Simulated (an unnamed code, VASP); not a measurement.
**MgO: VASP beside the unnamed code**

The input POSCAR:

```
MgO
1.0
    2.9230552965      0.0000000000      0.0000000000
   -1.4615276483      2.5314401435      0.0000000000
    0.0000000000      0.0000000000      5.0921016501
Mg O
2 2
Direct
    0.0000000000      0.0000000000      0.0000000000
    0.0000000000      0.0000000000      0.5000000000
    0.3333333333      0.6666666667      0.2500000000
    0.6666666667      0.3333333333      0.7500000000
```

File INCAR.step1:

```
PREC     = Accurate       # precision mode
ENCUT    = 640            # plane-wave cutoff, eV
EDIFF    = 1E-5           # SCF threshold, eV
ISMEAR   = 0              # smearing method
SIGMA    = 0.01           # smearing width, eV
LREAL    = False          # projectors in reciprocal space
LASPH    = True           # aspherical terms in the spheres
NELM     = 120            # most SCF steps
ALGO     = Normal         # electronic algorithm
ISIF     = 2              # what is computed and relaxed
LWAVE    = True           # write WAVECAR
LCHARG   = False          # write CHGCAR
GGA      = PE             # functional
NBANDS   = 16             # bands
GGA_COMPAT= False        
KPAR     = 8
```

File INCAR.step2:

```
PREC     = Accurate       # precision mode
ENCUT    = 640            # plane-wave cutoff, eV
EDIFF    = 1E-6           # SCF threshold, eV
ISMEAR   = 0              # smearing method
SIGMA    = 0.01           # smearing width, eV
LREAL    = False          # projectors in reciprocal space
LASPH    = True           # aspherical terms in the spheres
NELM     = 120            # most SCF steps
ALGO     = Normal         # electronic algorithm
ISIF     = 2              # what is computed and relaxed
LWAVE    = False          # write WAVECAR
LCHARG   = False          # write CHGCAR
GGA      = PE             # functional
LHFCALC  = True           # exact exchange
AEXX     = 1.0            # exact-exchange fraction
ALDAC    = 0.0          
AGGAC    = 0.0          
PRECFOCK = Normal       
ISTART   = 1            
NBANDS   = 16             # bands
GGA_COMPAT= False        
KPAR     = 8
```

The input KPOINTS:

```
Automatic mesh
0
Gamma
  9 9 4
```

Input for the unnamed code:

```yaml
crystal:
  lattice:
    - [2.9230552965, 0.0, 0.0]
    - [-1.4615276483, 2.5314401435, 0.0]
    - [0.0, 0.0, 5.0921016501]
  atoms:
    - { symbol: Mg, position: [0.0, 0.0, 0.0] }
    - { symbol: Mg, position: [0.0, 0.0, 0.5] }
    - { symbol: O, position: [0.3333333333, 0.6666666667, 0.25] }
    - { symbol: O, position: [0.6666666667, 0.3333333333, 0.75] }
kpoints:
  mp_grid: { grid: [9, 9, 4] }
  band_path:
    path:
      - [0.0, 0.0, 0.0]
      - [0.5, 0.0, 0.0]
      - [0.3333333333, 0.3333333333, 0.0]
      - [0.0, 0.0, 0.5]
      - [0.5, 0.0, 0.5]
      - [0.3333333333, 0.3333333333, 0.5]
    npoints: 1
hamiltonian:
  xc: hf
scf:
  occupations: { method: fixed }
  n_extra_bands: 5
output:
  forces: true
  stress: true
  eigenvalues: true
```

Alike in both runs: task single point; functional HF; k mesh 9 × 9 × 4; no spin polarisation.

|  | VASP | unnamed code |
| --- | --- | --- |
| version | VASP 6.6.1 | unnamed code |
| potentials or method | VASP PAW PBE potentials, release 64 (Mg, O) | plane waves, PAW |
| plane-wave cutoff (eV) | 640 | 420 |
| occupations | gaussian, width 0.01 eV | fixed |
| valence electrons in the cell | 16 | 32 |

|  | VASP | unnamed code | unnamed code less VASP |
| --- | --- | --- | --- |
| gap on the k mesh at the Fermi level (eV) | 15.16 | 15.31 | +0.149 |
| pressure (GPa) | -2.6 | -3.0 | -0.41 |
| traceless stress, the component that is largest in VASP (GPa) | -1.34 | -1.41 | -0.073 |

VASP's potentials were made for PBE, not for HF. VASP's potentials hold 16 valence electrons a cell and the unnamed code's 32, so a difference there can come from the potentials and not from the codes. The unnamed code's warnings: stress exchange threshold loose, stress scf threshold loose.

Time and hardware:

|  | VASP | unnamed code |
| --- | --- | --- |
| wall time | not given | 77 s |
| run on | 8 cores (one MPI rank each) | 2 threads |
| processor | Intel Xeon Platinum 8259CL (Skylake/Cascade Lake) | Intel Xeon Platinum 8488C (Sapphire Rapids) |
| launch command | `mpirun -np 8 vasp_std > vasp.out` | `dft run input.yaml --threads 2 --pin off --max-ram 2211MiB --backend cpu --events-out ev --progress --plain --runs-dir out` |

Each time is that of a single run on a host shared with other jobs, which can slow it. A time includes anything else that the run computed. The unnamed code was a development build.
